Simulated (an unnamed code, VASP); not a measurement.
## Zn: VASP beside the unnamed code

File INCAR:

```
PREC = Accurate ; ENCUT = 600
EDIFF = 1E-6 ; ISMEAR = 0
SIGMA = 0.1 ; LREAL = False
LASPH = True ; NELM = 80
ALGO = Normal ; ISIF = 3
LWAVE = False ; LCHARG = False
GGA = PS ; IBRION = 2
NSW = 80 ; EDIFFG = -0.01
```

The input KPOINTS:

```
Automatic mesh
0
Gamma
  18 18 18
```

Contents of POSCAR:

```
Zn
1.0
    0.0000000000      1.9138181646      1.9138181646
    1.9138181646      0.0000000000      1.9138181646
    1.9138181646      1.9138181646      0.0000000000
Zn
1
Direct
    0.0000000000      0.0000000000      0.0000000000
```

Input for the unnamed code:

```yaml
crystal:
  lattice:
    - [0.0, 1.9138181664, 1.9138181664]
    - [1.9138181664, 0.0, 1.9138181664]
    - [1.9138181664, 1.9138181664, 0.0]
  atoms:
    - { symbol: Zn, position: [0.0, 0.0, 0.0] }
basis:
  ecutwfc: 420
kpoints:
  mp_grid: { grid: [18, 18, 18] }
hamiltonian:
  xc: pbesol
scf:
  occupations: { method: gaussian, width: 0.1 }
output:
  forces: true
  stress: true
  eigenvalues: true
relax:
  adjacent_minimum: "off"
  f_tol: 0.01
  max_steps: 60
  cell: { stress_tol: 0.1 }
```

Alike in both runs: task relaxation of cell and atoms; functional PBEsol; k mesh 18 × 18 × 18; occupations gaussian, width 0.1 eV; no spin polarisation.

```csv
,VASP,unnamed code
version,VASP 6.6.1,unnamed code
potentials or method,"VASP PAW PBE potentials, release 64 (Zn)","scalar-relativistic, plane waves, PAW"
plane-wave cutoff (eV),600,420
valence electrons in the cell,12,12
```

```tsv
	VASP	unnamed code	unnamed code less VASP
gap on the k mesh at the Fermi level, each at its own relaxed structure (eV)	none	none	-
relaxed volume (Å³/atom)	14.22	14.13	-0.088
relaxed length of the cell vector where the two differ most in proportion (Å)	2.719	2.714	-0.0056
```

VASP's potentials were made for PBE, not for PBEsol. A gap of «none» marks a metal or a gap that the smearing closes.

Cost of the runs:

- unnamed code: 10 s of wall time on 1 thread of a virtual AMD Turin (Zen 5), started by `dft run input.yaml --threads 1 --pin off --max-ram 2560MiB --backend cpu --events-out ev --progress --plain --runs-dir out`.

Each run was timed once on a host shared with other jobs, which can slow it. The unnamed code's time covers its whole relaxation, of 4 steps. The unnamed code was a development build. These times show the scale of the cost.
